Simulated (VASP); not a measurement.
# Nb3C5 (P4/mmm) in VASP: further runs

The runs below take Nb3C5 through single point, with PBE.

All numbers are computed with VASP 6.6.1; they aren't measurements. Logs are shortened: lines on timing, memory, paths and dates and some standing lists are left out, and cuts for length are marked.

### 1 The cell of the first run

It takes space group P4/mmm (No. 123, tetragonal). Conventional cell: a = 3.071 Å, b = 3.071 Å, c = 9.674 Å, α = 90.00°, β = 90.00°, γ = 90.00°. Within 2.6 Å of Nb (site symmetry 4mm) lie 5 C at 2.00 to 2.31 Å. Nb (site symmetry 4/mmm) has 8 C at 2.28 Å and 4 Nb at 3.07 Å within 3.1 Å. C (site symmetry 4mm) has 1 C at 1.34 Å within 1.8 Å. C (site symmetry 4mm) has 1 C at 1.42 Å within 1.9 Å. C (site symmetry 4/mmm) has 2 C at 1.34 Å within 1.8 Å.

### 2 Single point, PBE

Input file INCAR:

```
SYSTEM = Nb3C5
PREC     = Accurate       ! precision mode
ENCUT    = 1300           ! plane-wave cutoff, eV
EDIFF    = 1E-6           ! SCF threshold, eV
ISMEAR   = 0              ! smearing method
SIGMA    = 0.2            ! smearing width, eV
LREAL    = .FALSE.        ! projectors in reciprocal space
LASPH    = .TRUE.         ! aspherical terms in the spheres
NELM     = 120            ! most SCF steps
ALGO     = Normal         ! electronic algorithm
ISIF     = 2              ! what is computed and relaxed
LWAVE    = .FALSE.        ! write WAVECAR
LCHARG   = .FALSE.        ! write CHGCAR
GGA      = PE             ! functional
NBANDS   = 40             ! bands
GGA_COMPAT= .FALSE.
```

Input file KPOINTS:

```
Automatic mesh
0
G
  8 8 2
  0 0 0
```

Input file POSCAR:

```
Nb3C5
1.0
    3.0706990154      0.0000000000      0.0000000000
    0.0000000000      3.0706990154      0.0000000000
    0.0000000000      0.0000000000      9.6740219886
Nb C
3 5
Direct
    0.5000000000      0.5000000000      0.2203810685
    0.5000000000      0.5000000000      0.7796189315
    1.0000000000      1.0000000000      0.5000000000
    0.0000000000      0.0000000000      0.1389794458
    0.5000000000      0.5000000000      0.5732964626
    0.5000000000      0.5000000000      0.4267035374
    0.0000000000      0.0000000000      0.8610205542
    0.0000000000      0.0000000000      0.0000000000
```

Potentials or basis: VASP PAW PBE potentials, release 64 (Nb_sv, C_h).

Run with:

```bash
$ cat potpaw_PBE.64/Nb_sv/POTCAR potpaw_PBE.64/C_h/POTCAR > POTCAR
$ mpirun -np 1 vasp_std > vasp.out
```

OUTCAR:

```text
SYSTEM = Nb3C5
   PREC = Accurate
   ENCUT = 1300
   EDIFF = 1E-6
   ISMEAR = 0
   LREAL = .FALSE.
   LASPH = .TRUE.
   NELM = 120
   ISIF = 2
   GGA = PE

 ion  position               nearest neighbor table
   1  0.500  0.500  0.220-   6 2.00
   2  0.500  0.500  0.780-   5 2.00
   3  0.000  0.000  0.500-   5 2.28   6 2.28   5 2.28   6 2.28   5 2.28   6 2.28   5 2.28   6 2.28

   4  0.000  0.000  0.139-   8 1.34
   5  0.500  0.500  0.573-   6 1.42   2 2.00   3 2.28   3 2.28   3 2.28   3 2.28
   6  0.500  0.500  0.427-   5 1.42   1 2.00   3 2.28   3 2.28   3 2.28   3 2.28
   7  0.000  0.000  0.861-   8 1.34
   8  0.000  0.000  0.000-   4 1.34   7 1.34

  LATTYP: Found a simple tetragonal cell.
 ALAT       =     3.0706990154
 C/A-ratio  =     3.1504298989

  Lattice vectors:

 A1 = (   3.0706990154,   0.0000000000,   0.0000000000)
 A2 = (   0.0000000000,   3.0706990154,   0.0000000000)
 A3 = (   0.0000000000,   0.0000000000,   9.6740219886)

Analysis of symmetry for initial positions (statically):
=====================================================================
 Subroutine PRICEL returns:
 Original cell was already a primitive cell.

 Routine SETGRP: Setting up the symmetry group for a
 simple tetragonal supercell.

 Subroutine GETGRP returns: Found 16 space group operations
 (whereof 16 operations were pure point group operations)
 out of a pool of 16 trial point group operations.

The static configuration has the point symmetry D_4h.

Analysis of symmetry for dynamics (positions and initial velocities):
=====================================================================
 Subroutine PRICEL returns:
 Original cell was already a primitive cell.

 Routine SETGRP: Setting up the symmetry group for a
 simple tetragonal supercell.

 Subroutine GETGRP returns: Found 16 space group operations
 (whereof 16 operations were pure point group operations)
 out of a pool of 16 trial point group operations.

The dynamic configuration has the point symmetry D_4h.

 Subroutine INISYM returns: Found 16 space group operations
 (whereof 16 operations are pure point group operations),
 and found     1 'primitive' translations

----------------------------------------------------------------------------------------

                                     Primitive cell

  volume of cell :      91.2182

  direct lattice vectors                    reciprocal lattice vectors
     3.070699015  0.000000000  0.000000000     0.325658749  0.000000000  0.000000000
     0.000000000  3.070699015  0.000000000     0.000000000  0.325658749  0.000000000
     0.000000000  0.000000000  9.674021989     0.000000000  0.000000000  0.103369622

  length of vectors
     3.070699015  3.070699015  9.674021989     0.325658749  0.325658749  0.103369622

  position of ions in fractional coordinates (direct lattice)
     0.500000000  0.500000000  0.220381068
     0.500000000  0.500000000  0.779618931
     0.000000000  0.000000000  0.500000000
     0.000000000  0.000000000  0.138979446
     0.500000000  0.500000000  0.573296463
     0.500000000  0.500000000  0.426703537
     0.000000000  0.000000000  0.861020554
     0.000000000  0.000000000  0.000000000

  ion indices of the primitive-cell ions
   primitive index   ion index
                 1           1
                 2           2
                 3           3
                 4           4
                 5           5
                 6           6
                 7           7
                 8           8

----------------------------------------------------------------------------------------

 KPOINTS: Automatic mesh

Automatic generation of k-mesh.
 Grid dimensions read from file:
 generate k-points for:    8    8    2

 Generating k-lattice:

  Cartesian coordinates                     Fractional coordinates (reciprocal lattice)
     0.040707344  0.000000000  0.000000000     0.125000000  0.000000000  0.000000000
     0.000000000  0.040707344  0.000000000     0.000000000  0.125000000  0.000000000
     0.000000000  0.000000000  0.051684811     0.000000000  0.000000000  0.500000000

  Length of vectors
     0.040707344  0.040707344  0.051684811

  Shift w.r.t. Gamma in fractional coordinates (k-lattice)
     0.000000000  0.000000000  0.000000000

 Subroutine IBZKPT returns following result:
 ===========================================

 Found     30 irreducible k-points:

 Following reciprocal coordinates:
            Coordinates               Weight
  0.000000  0.000000  0.000000      1.000000
  0.125000  0.000000  0.000000      4.000000
  0.250000  0.000000  0.000000      4.000000
  0.375000  0.000000  0.000000      4.000000
  0.500000  0.000000  0.000000      2.000000
  0.125000  0.125000  0.000000      4.000000
[... 16 lines left out ...]
  0.375000  0.125000  0.500000      8.000000
  0.500000  0.125000  0.500000      4.000000
 [... further k-points ...]
   k-points           NKPTS =     30   k-points in BZ     NKDIM =     30   number of bands    NBANDS=     40
   number of dos      NEDOS =    301   number of ions     NIONS =      8
   total plane-waves  NPLWV = 155520
   dimension x,y,z NGX =    36 NGY =   36 NGZ =  120
   dimension x,y,z NGXF=    72 NGYF=   72 NGZF=  240
   ions per type =               3   5
   NGX,Y,Z   is equivalent  to a cutoff of  19.49, 19.49, 20.62 a.u.
   NGXF,Y,Z  is equivalent  to a cutoff of  38.98, 38.98, 41.24 a.u.
 SYSTEM =  Nb3C5
   PREC   = accura    normal or accurate (medium, high low for compatibility)
   ISTART =      0    job   : 0-new  1-cont  2-samecut
   ICHARG =      2    charge: 1-file 2-atom 10-const
   ISPIN  =      1    spin polarized calculation?
   LNONCOLLINEAR =      F non collinear calculations
   LSORBIT =      F    spin-orbit coupling
   LASPH  =      T    aspherical Exc in radial PAW
   ENCUT  = 1300.0 eV  95.55 Ry    9.77 a.u.   9.03  9.03 28.44*2*pi/ulx,y,z
   NELM   =    120;   NELMIN=  2; NELMDL= -5     # of ELM steps
   EDIFF  = 0.1E-05   stopping-criterion for ELM
   LREAL  =      F    real-space projection
   EDIFFG = 0.1E-04   stopping-criterion for IOM
   NSW    =      0    number of steps for IOM
   IBRION =     -1    ionic relax: 0-MD 1-quasi-New 2-CG
   NFREE  =      0    steps in history (QN), initial steepest desc. (CG)
   ISIF   =      2    stress and relaxation
   ISYM   =      2    0-nonsym 1-usesym 2-fastsym
   POTIM  = 0.5000    time-step for ionic-motion
   TEBEG  =    0.0;   TEEND  =   0.0 temperature during run
   PSTRESS=    0.0 pullay stress
   NELECT =      59.0000    total number of electrons
   NUPDOWN=      -1.0000    fix difference up-down
   EMIN   =  10.00;   EMAX   =-10.00  energy-range for DOS
   EFERMI =   0.00;   METHOD = LEGACY
   ISMEAR =     0;   SIGMA  =   0.20  broadening in eV -4-tet -1-fermi 0-gaus
   EFERMI_NEDOS =   21; number of points for ismear=-14 and -15
   IALGO  =     38    algorithm
   IMIX   =      4    mixing-type and parameters
     AMIX     =   0.40;   BMIX     =  1.00
     AMIX_MAG =   1.60;   BMIX_MAG =  1.00
  volume/ion in A,a.u.               =      11.40        76.95
  Fermi-wavevector in a.u.,A,eV,Ry     =   1.415788  2.675452 27.272286  2.004456
  Thomas-Fermi vector in A             =   2.537190
   LORBIT       =      0    0 simple, 1 ext, 2 COOP (PROOUT), +10 PAW based schemes
   GGA     = PE    functional components
   LHFCALC =     F    Hartree Fock is set to
   AEXX    =    0.0000 exact exchange contribution
   IVDW    =     0    specifies the selected vdW correction
   LEPSILON=     F    determine dielectric tensor
   LRPA    =     F    only Hartree local field effects (RPA)
 non-spin polarized calculation
 Gauss-broadening in eV      SIGMA  =   0.20
  energy-cutoff  :     1300.00
  volume of cell :       91.22
 maximum number of plane-waves:      9808
   NGX = 19   NGY = 19   NGZ = 57

 number of electron      59.0000000 magnetization

 Free energy of the ion-electron system (eV)
  ---------------------------------------------------
  ext. energy  EPLUGINS =         0.00000000
  ---------------------------------------------------
  free energy    TOTEN  =       -75.53245668 eV

  energy without entropy =      -75.47545592  energy(sigma->0) =      -75.50395630

 E-fermi :  10.5141     XC(G=0): -12.1486

 val. band max:       10.4679938983   @ k =   0.5000   0.0000   0.5000
 cond. band min:      10.5170487343   @ k =   0.5000   0.0000   0.0000
 fundamental gap:      0.0490548360
 Fermi energy:        10.5141460702

 k-point     1 :       0.0000    0.0000    0.0000
  band No.  band energies     occupation
      1     -45.2882      2.00000
      2     -45.0714      2.00000
      3     -45.0705      2.00000
      4     -21.4565      2.00000
      5     -21.3691      2.00000
      6     -21.2705      2.00000
[... 32 lines left out ...]
     39      13.7973      0.00000
     40      13.7973      0.00000

 k-point     2 :       0.1250    0.0000    0.0000
  band No.  band energies     occupation
      1     -45.2801      2.00000
      2     -45.0644      2.00000
      3     -45.0637      2.00000
      4     -21.4370      2.00000
      5     -21.4177      2.00000
      6     -21.3143      2.00000
[... 32 lines left out ...]
     39      13.8158      0.00000
     40      14.2791      0.00000

 k-point     3 :       0.2500    0.0000    0.0000
  band No.  band energies     occupation
      1     -45.2605      2.00000
      2     -45.0475      2.00000
      3     -45.0472      2.00000
      4     -21.6403      2.00000
      5     -21.3869      2.00000
      6     -21.3074      2.00000
[... 853 lines left out ...]
  band No.  band energies     occupation
      1     -45.2331      2.00000
      2     -45.0240      2.00000
      3     -45.0236      2.00000
      4     -21.8423      2.00000
      5     -21.3400      2.00000
      6     -21.3174      2.00000
[... 32 lines left out ...]
     39      13.9202      0.00000
     40      15.0939      0.00000

 k-point    24 :       0.5000    0.1250    0.5000
  band No.  band energies     occupation
      1     -45.2249      2.00000
      2     -45.0169      2.00000
      3     -45.0167      2.00000
      4     -21.9326      2.00000
      5     -21.4041      2.00000
      6     -21.3841      2.00000
[... 32 lines left out ...]
     39      14.3547      0.00000
     40      14.7538      0.00000

 [... further k-points ...]

------------------------ aborting loop because EDIFF is reached ----------------------------------------

  FORCE on cell =-STRESS in cart. coord.  units (eV):
  Direction    XX          YY          ZZ          XY          YZ          ZX
  --------------------------------------------------------------------------------------
  -------------------------------------------------------------------------------------
  Total        0.0696055      0.0696055     -0.8320652      0.0000000     -0.0000000      0.0000000
  in kB        1.2225675      1.2225675    -14.6145810      0.0000000     -0.0000000      0.0000000
  external PRESSURE =      -4.0564820 kB  Pullay stress =       0.0000000 kB

 VOLUME and BASIS-vectors are now :
 -----------------------------------------------------------------------------
  energy-cutoff  :     1300.00
  volume of cell :       91.22
      direct lattice vectors                 reciprocal lattice vectors
     3.070699015  0.000000000  0.000000000     0.325658749  0.000000000  0.000000000
     0.000000000  3.070699015  0.000000000     0.000000000  0.325658749  0.000000000
     0.000000000  0.000000000  9.674021989     0.000000000  0.000000000  0.103369622

 POSITION                                       TOTAL-FORCE (eV/Angst)
 -----------------------------------------------------------------------------------
      1.53535      1.53535      2.13197        -0.000000     -0.000000      0.144847
      1.53535      1.53535      7.54205         0.000000      0.000000     -0.144847
      0.00000      0.00000      4.83701        -0.000000     -0.000000      0.000000
      0.00000      0.00000      1.34449        -0.000000     -0.000000     -0.129679
      1.53535      1.53535      5.54608         0.000000     -0.000000     -0.116394
      1.53535      1.53535      4.12794        -0.000000      0.000000      0.116394
      0.00000      0.00000      8.32953        -0.000000     -0.000000      0.129679
      0.00000      0.00000      0.00000        -0.000000     -0.000000      0.000000
 -----------------------------------------------------------------------------------
    total drift:                                0.000000      0.000000      0.000000

  FREE ENERGIE OF THE ION-ELECTRON SYSTEM (eV)
  ---------------------------------------------------
  free  energy   TOTEN  =       -75.5324566762 eV

  energy  without entropy=      -75.4754559217  energy(sigma->0) =      -75.50395630
```

It took 5.4 min on 1 thread of AMD EPYC 9R14 (Zen 4), shared host; peak memory 0.57 GiB.

Results:

* Free energy: -75.5325 eV
* Pressure: -0.4 GPa
* Largest force: 0.145 eV/Å
* Band gap on the k mesh: zero (an odd number of electrons rules out a gap without spin polarisation)

Forces on the atoms (eV/Å):
```
Nb   0.000  0.000  0.145
Nb   0.000  0.000 -0.145
Nb   0.000  0.000  0.000
C    0.000  0.000 -0.130
C    0.000  0.000 -0.116
C    0.000  0.000  0.116
C    0.000  0.000  0.130
C    0.000  0.000  0.000
```

Stress tensor (GPa, compression positive):
```
 0.12  0.00  0.00
 0.00  0.12  0.00
 0.00  0.00 -1.46
```

Caveat: an odd number of electrons without spin polarisation forces a metal; a magnetic or distorted state may lie lower.

### 3 Single point, PBE

This run uses another cell than the first one, of 11.36 Å³/atom.

Input file INCAR:

```
ALGO = Normal ; EDIFF = 1E-6
ENCUT = 600 ; GGA = PE
GGA_COMPAT = False ; ISIF = 2
ISMEAR = 0 ; LASPH = True
LCHARG = True ; LELF = True
LREAL = False ; LVHAR = True
LWAVE = False ; NBANDS = 40
NELM = 120 ; PREC = Accurate
SIGMA = 0.1
```

Input file KPOINTS:

```
k-points
0
Gamma
  6 6 2
```

Input file POSCAR:

```
Nb3C5
1.0
    3.0746775894      0.0000000000      0.0000000000
    0.0000000000      3.0746775894      0.0000000000
    0.0000000000      0.0000000000      9.6097012723
Nb C
3 5
Direct
    0.5000000000      0.5000000000      0.2185422488
    0.5000000000      0.5000000000      0.7814577512
    0.0000000000      0.0000000000      0.5000000000
    0.0000000000      0.0000000000      0.1391380372
    0.5000000000      0.5000000000      0.5740383007
    0.5000000000      0.5000000000      0.4259616993
    0.0000000000      0.0000000000      0.8608619628
    0.0000000000      0.0000000000      0.0000000000
```

Potentials or basis: VASP PAW PBE potentials, release 64 (Nb_sv, C).

Run with:

```bash
$ cat potpaw_PBE.64/Nb_sv/POTCAR potpaw_PBE.64/C/POTCAR > POTCAR
$ mpirun -np 1 vasp_std > vasp.out
```

It took 2.1 min on 1 thread of Intel Xeon 8481C, shared host; peak memory 0.27 GiB.

Results (log left out):

```
Free energy            : -75.4194 eV
Pressure               : 0.5 GPa
Largest force          : 0.392 eV/Å
Band gap on the k mesh : zero (an odd number of electrons rules out a gap without spin polarisation)
```

Forces in eV/Å, atoms in the order of the input:
```
Nb   0.000  0.000  0.392
Nb   0.000  0.000 -0.392
Nb   0.000  0.000  0.000
C    0.000  0.000  0.116
C    0.000  0.000  0.088
C    0.000  0.000 -0.088
C    0.000  0.000 -0.116
C    0.000  0.000  0.000
```

Stress tensor (GPa, compression positive):
```
-0.75  0.00  0.00
 0.00 -0.75  0.00
 0.00  0.00  2.90
```

Levels at points of the mesh, in eV from the Fermi level:
```
           k point  band 27  band 28  band 29  band 30  band 31  band 32
(0.00, 0.00, 0.00)    -2.41    -2.41    -1.19    -1.19     0.17     0.66
(0.50, 0.00, 0.00)    -2.61    -2.43    -0.40    -0.13     0.60     0.86
(0.50, 0.50, 0.00)    -3.84     0.36     0.83     0.83     2.07     2.18
(0.00, 0.00, 0.50)    -2.05    -2.05    -1.48    -1.48     0.55     0.66
(0.50, 0.00, 0.50)    -2.90    -2.21    -0.19     0.28     0.96     1.00
(0.50, 0.50, 0.50)    -3.98     0.48     1.17     1.17     1.30     1.59
```

Caveat: an odd number of electrons without spin polarisation forces a metal; a magnetic or distorted state may lie lower.

The gap in the log of VASP goes by the Fermi energy; the results here count the filled bands.